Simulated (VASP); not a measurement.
Set up this calculation in VASP 6.6.1, as the native input.

| Item | Value |
| --- | --- |
| Task | single point |
| Functional | LDA |
| Potentials or basis | VASP PAW LDA potentials, release 64 (N) |
| Cutoff | 520 eV |
| k mesh | 15 × 15 × 8 |
| Occupations | gaussian, width 0.15 eV |
| Spin | no spin polarisation |
| Dipole correction | no |
| Further INCAR settings | ALGO = Normal; EDIFF = 1e-06; NBANDS = 12 |

The structure of N lies in POSCAR:

```
N
1.0
    3.4838415837      0.0000000000      0.0000000000
   -1.7419207918      3.0170953142      0.0000000000
    0.0000000000      0.0000000000      6.3612000000
N
2
Direct
    0.3333333333      0.6666666667      0.2500000000
    0.6666666667      0.3333333333      0.7500000000
```

This cell differs from its parent crystal: strain -0.040 along x and y, +0.080 along z.

These files were run (other wordings do the same):

INCAR

```
SYSTEM = N
PREC = Accurate
ENCUT = 520
EDIFF = 1E-6
ISMEAR = 0
SIGMA = 0.15
LREAL = .FALSE.
LASPH = .TRUE.
NELM = 80
ALGO = Normal
ISIF = 2
LWAVE = .FALSE.
LCHARG = .TRUE.
LELF = .TRUE.
LVHAR = .TRUE.
NBANDS = 12
```

KPOINTS

```
Automatic mesh
0
G
  15 15 8
  0 0 0
```

Potentials or basis: VASP PAW LDA potentials, release 64 (N).

Launch:

```sh
$ cat potpaw_LDA.64/N/POTCAR > POTCAR
$ mpirun -np 1 vasp_std > vasp.out
```

It gave:

* Pressure: -8.6 GPa
* Band gap on the k mesh: zero (bands 5 and 6 overlap by 0.91 eV)

Caveat: the cell differs from its parent crystal (strain -0.040 along x and y, +0.080 along z); the cell stands under tension; the nearest neighbours stand farther apart than a usual bond.

Run time: 38 s on 1 thread of Intel(R) Xeon(R) Platinum 8488C (Sapphire Rapids) (shared host), peak memory 0.2 GiB.
